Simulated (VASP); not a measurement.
# InGaP2 (P-4m2) in VASP: single point with PBE

Aim: the single point of InGaP2 with PBE.

Program: VASP 6.6.1. These are calculated values, not measurements. Logs are shortened: lines on timing, memory, paths and dates and some standing lists are left out, and cuts for length are marked.

## 1. The cell of the first run

Symmetry: P-4m2, No. 115, tetragonal system. The conventional cell has a = 3.895 Å, b = 3.895 Å, c = 5.859 Å, α = 90.00°, β = 90.00°, γ = 90.00°. Ga (site symmetry -4m2) has 4 P at 2.36 Å within 3.1 Å. P (site symmetry 2mm) has 2 Ga at 2.36 Å and 2 In at 2.51 Å within 3.1 Å. Within 3.3 Å of In (site symmetry -4m2) lie 4 P at 2.51 Å.

## 2. Single point, PBE (epitaxial xy strain -2.7%)

INCAR reads:

```
SYSTEM = InGaP2
  PREC = Accurate
  ENCUT = 520
  EDIFF = 1E-7
  ISMEAR = -1
  SIGMA = 0.02
  LREAL = .FALSE.
  LASPH = .TRUE.
  NELM = 100
  ALGO = Normal
  ISIF = 2
  LWAVE = .FALSE.
  LCHARG = .TRUE.
  GGA = PE
  LELF = .TRUE.
  LVHAR = .TRUE.
  NBANDS = 26
```

KPOINTS reads:

```
regular mesh
0
G
  6 6 4
  0 0 0
```

POSCAR reads:

```
InGaP2
1.0
    3.8946115709      0.0000000000      0.0000000000
    0.0000000000      3.8946115709      0.0000000000
    0.0000000000      0.0000000000      5.8592618313
Ga P In
1 2 1
Direct
    0.0000000000      0.0000000000      0.0000000000
    0.0000000000      0.5000000000      0.2284380712
    0.5000000000      0.0000000000      0.7715619288
    0.5000000000      0.5000000000      0.5000000000
```

Potentials or basis: VASP PAW PBE potentials, release 64 (Ga_d, P, In_d).

The run is started by

```console
$ cat potpaw_PBE.64/Ga_d/POTCAR potpaw_PBE.64/P/POTCAR potpaw_PBE.64/In_d/POTCAR > POTCAR
$ mpirun -np 1 vasp_std > vasp.out
```

OUTCAR:

```text
SYSTEM = InGaP2
   PREC = Accurate
   ENCUT = 520
   EDIFF = 1E-7
   ISMEAR = -1
   LREAL = .FALSE.
   LASPH = .TRUE.
   NELM = 100
   ISIF = 2
   GGA = PE

 ion  position               nearest neighbor table
   1  0.000  0.000  0.000-   2 2.36   3 2.36   2 2.36   3 2.36
   2  0.000  0.500  0.228-   1 2.36   1 2.36   4 2.51   4 2.51
   3  0.500  0.000  0.772-   1 2.36   1 2.36   4 2.51   4 2.51
   4  0.500  0.500  0.500-   2 2.51   3 2.51   3 2.51   2 2.51

  LATTYP: Found a simple tetragonal cell.
 ALAT       =     3.8946115709
 C/A-ratio  =     1.5044534544

  Lattice vectors:

 A1 = (   3.8946115709,   0.0000000000,   0.0000000000)
 A2 = (   0.0000000000,   3.8946115709,   0.0000000000)
 A3 = (   0.0000000000,   0.0000000000,   5.8592618313)

Analysis of symmetry for initial positions (statically):
=====================================================================
 Subroutine PRICEL returns:
 Original cell was already a primitive cell.

 Routine SETGRP: Setting up the symmetry group for a
 simple tetragonal supercell.

 Subroutine GETGRP returns: Found  8 space group operations
 (whereof  8 operations were pure point group operations)
 out of a pool of 16 trial point group operations.

The static configuration has the point symmetry D_2d.

Analysis of symmetry for dynamics (positions and initial velocities):
=====================================================================
 Subroutine PRICEL returns:
 Original cell was already a primitive cell.

 Routine SETGRP: Setting up the symmetry group for a
 simple tetragonal supercell.

 Subroutine GETGRP returns: Found  8 space group operations
 (whereof  8 operations were pure point group operations)
 out of a pool of 16 trial point group operations.

The dynamic configuration has the point symmetry D_2d.

 Subroutine INISYM returns: Found  8 space group operations
 (whereof  8 operations are pure point group operations),
 and found     1 'primitive' translations

----------------------------------------------------------------------------------------

                                     Primitive cell

  volume of cell :      88.8733

  direct lattice vectors                    reciprocal lattice vectors
     3.894611571  0.000000000  0.000000000     0.256765015  0.000000000  0.000000000
     0.000000000  3.894611571  0.000000000     0.000000000  0.256765015  0.000000000
[... 82 lines left out ...]
   ICHARG =      2    charge: 1-file 2-atom 10-const
   ISPIN  =      1    spin polarized calculation?
   LNONCOLLINEAR =      F non collinear calculations
   LSORBIT =      F    spin-orbit coupling
   LASPH  =      T    aspherical Exc in radial PAW
   ENCUT  =  520.0 eV  38.22 Ry    6.18 a.u.   7.24  7.24 10.89*2*pi/ulx,y,z
   NELM   =    100;   NELMIN=  2; NELMDL= -5     # of ELM steps
   EDIFF  = 0.1E-06   stopping-criterion for ELM
   LREAL  =      F    real-space projection
   EDIFFG = 0.1E-05   stopping-criterion for IOM
   NSW    =      0    number of steps for IOM
   IBRION =     -1    ionic relax: 0-MD 1-quasi-New 2-CG
   NFREE  =      0    steps in history (QN), initial steepest desc. (CG)
   ISIF   =      2    stress and relaxation
   ISYM   =      2    0-nonsym 1-usesym 2-fastsym
   POTIM  = 0.5000    time-step for ionic-motion
   TEBEG  =    0.0;   TEEND  =   0.0 temperature during run
   PSTRESS=    0.0 pullay stress
   NELECT =      36.0000    total number of electrons
   NUPDOWN=      -1.0000    fix difference up-down
   EMIN   =  10.00;   EMAX   =-10.00  energy-range for DOS
   EFERMI =   0.00;   METHOD = LEGACY
   ISMEAR =    -1;   SIGMA  =   0.02  broadening in eV -4-tet -1-fermi 0-gaus
   EFERMI_NEDOS =   21; number of points for ismear=-14 and -15
   IALGO  =     38    algorithm
   IMIX   =      4    mixing-type and parameters
     AMIX     =   0.40;   BMIX     =  1.00
     AMIX_MAG =   1.60;   BMIX_MAG =  1.00
  volume/ion in A,a.u.               =      22.22       149.94
  Fermi-wavevector in a.u.,A,eV,Ry     =   1.211301  2.289026 19.963136  1.467249
  Thomas-Fermi vector in A             =   2.346820
   LORBIT       =      0    0 simple, 1 ext, 2 COOP (PROOUT), +10 PAW based schemes
   GGA     = PE    functional components
   LHFCALC =     F    Hartree Fock is set to
   AEXX    =    0.0000 exact exchange contribution
   IVDW    =     0    specifies the selected vdW correction
   LEPSILON=     F    determine dielectric tensor
   LRPA    =     F    only Hartree local field effects (RPA)
 non-spin polarized calculation
  energy-cutoff  :      520.00
  volume of cell :       88.87
 maximum number of plane-waves:      2432
 NGX is ok and might be reduce to    30
   NGX = 15   NGY = 15   NGZ = 21

 number of electron      35.9999995 magnetization

 Free energy of the ion-electron system (eV)
  ---------------------------------------------------
  ext. energy  EPLUGINS =         0.00000000
  ---------------------------------------------------
  free energy    TOTEN  =       -17.32457589 eV

  energy without entropy =      -17.32457589  energy(sigma->0) =      -17.32457589

 E-fermi :   5.7884     XC(G=0):  -9.6405

 val. band max:        5.3485040166   @ k =   0.0000   0.0000   0.0000
 cond. band min:       6.3619939811   @ k =   0.0000   0.0000   0.0000
 fundamental gap:      1.0134899644
 Fermi energy:         5.7884223749

 k-point     1 :       0.0000    0.0000    0.0000
  band No.  band energies     occupation
      1      -9.4997      2.00000
      2      -9.4015      2.00000
      3      -9.4015      2.00000
      4      -9.3516      2.00000
      5      -9.3181      2.00000
      6      -9.1569      2.00000
[... 685 lines left out ...]
     25      12.7868      0.00000
     26      13.1191      0.00000

 [... further k-points ...]
[... 5 lines left out ...]
  --------------------------------------------------------------------------------------
  -------------------------------------------------------------------------------------
  Total        2.9701077      2.9701077      1.1779981      0.0000000      0.0000000      0.0000000
  in kB       53.5440941     53.5440941     21.2365492      0.0000000      0.0000000      0.0000000
  external PRESSURE =      42.7749125 kB  Pullay stress =       0.0000000 kB

 VOLUME and BASIS-vectors are now :
 -----------------------------------------------------------------------------
  energy-cutoff  :      520.00
  volume of cell :       88.87
      direct lattice vectors                 reciprocal lattice vectors
     3.894611571  0.000000000  0.000000000     0.256765015  0.000000000  0.000000000
     0.000000000  3.894611571  0.000000000     0.000000000  0.256765015  0.000000000
     0.000000000  0.000000000  5.859261831     0.000000000  0.000000000  0.170669963

 POSITION                                       TOTAL-FORCE (eV/Angst)
 -----------------------------------------------------------------------------------
      0.00000      0.00000      0.00000        -0.000000      0.000000      0.000000
      0.00000      1.94731      1.33848        -0.000000      0.000000      0.021957
      1.94731      0.00000      4.52078        -0.000000      0.000000     -0.021957
      1.94731      1.94731      2.92963         0.000000     -0.000000      0.000000
 -----------------------------------------------------------------------------------
    total drift:                                0.000000      0.000000      0.000000

  FREE ENERGIE OF THE ION-ELECTRON SYSTEM (eV)
  ---------------------------------------------------
  free  energy   TOTEN  =       -17.3245758916 eV

  energy  without entropy=      -17.3245758916  energy(sigma->0) =      -17.32457589
```

OSZICAR:

```text
N       E                     dE             d eps       ncg     rms          rms(c)
DAV:   1     0.271999177386E+03    0.27200E+03   -0.17079E+04  1612   0.182E+03
DAV:   2     0.134579070584E+02   -0.25854E+03   -0.24823E+03  1674   0.416E+02
DAV:   3    -0.168676161600E+02   -0.30326E+02   -0.29962E+02  1912   0.134E+02
DAV:   4    -0.180116541655E+02   -0.11440E+01   -0.11404E+01  1920   0.266E+01
DAV:   5    -0.180523351085E+02   -0.40681E-01   -0.40658E-01  2220   0.490E+00    0.760E+00
DAV:   6    -0.173767010025E+02    0.67563E+00   -0.11631E+00  2184   0.151E+01    0.453E+00
DAV:   7    -0.173256458827E+02    0.51055E-01   -0.54983E-01  2420   0.446E+00    0.164E+00
DAV:   8    -0.173237563063E+02    0.18896E-02   -0.70271E-02  2150   0.305E+00    0.714E-01
DAV:   9    -0.173244781591E+02   -0.72185E-03   -0.10491E-02  2218   0.170E+00    0.218E-01
DAV:  10    -0.173244145344E+02    0.63625E-04   -0.14641E-03  2136   0.474E-01    0.137E-01
DAV:  11    -0.173245777185E+02   -0.16318E-03   -0.63870E-04  2014   0.206E-01    0.128E-01
DAV:  12    -0.173245730911E+02    0.46274E-05   -0.71454E-05  1762   0.766E-02    0.485E-02
DAV:  13    -0.173245742636E+02   -0.11725E-05   -0.56401E-06  2274   0.137E-02    0.349E-02
DAV:  14    -0.173245759205E+02   -0.16569E-05   -0.26719E-06  1504   0.114E-02    0.159E-02
DAV:  15    -0.173245758916E+02    0.28863E-07   -0.52373E-07  1706   0.862E-03
   1 F= -.17324576E+02 E0= -.17324576E+02  d E =-.375239E-11
```

Wall time 30 s (1 thread of Intel Xeon 6975P-C (Granite Rapids), shared host); peak memory 0.23 GiB.

What came out:

```
Free energy            : -17.3246 eV
Pressure               : 4.3 GPa
Largest force          : 0.022 eV/Å
Band gap on the k mesh : 1.01 eV, direct
```

Forces on the atoms (eV/Å):
```
Ga   0.000  0.000  0.000
P    0.000  0.000  0.022
P    0.000  0.000 -0.022
In   0.000  0.000  0.000
```

Caveat: the cell differs from its parent crystal (epitaxial xy strain -2.7%); spin-orbit coupling is left out, which moves the levels of the heavy elements. A k mesh can miss the band edges.
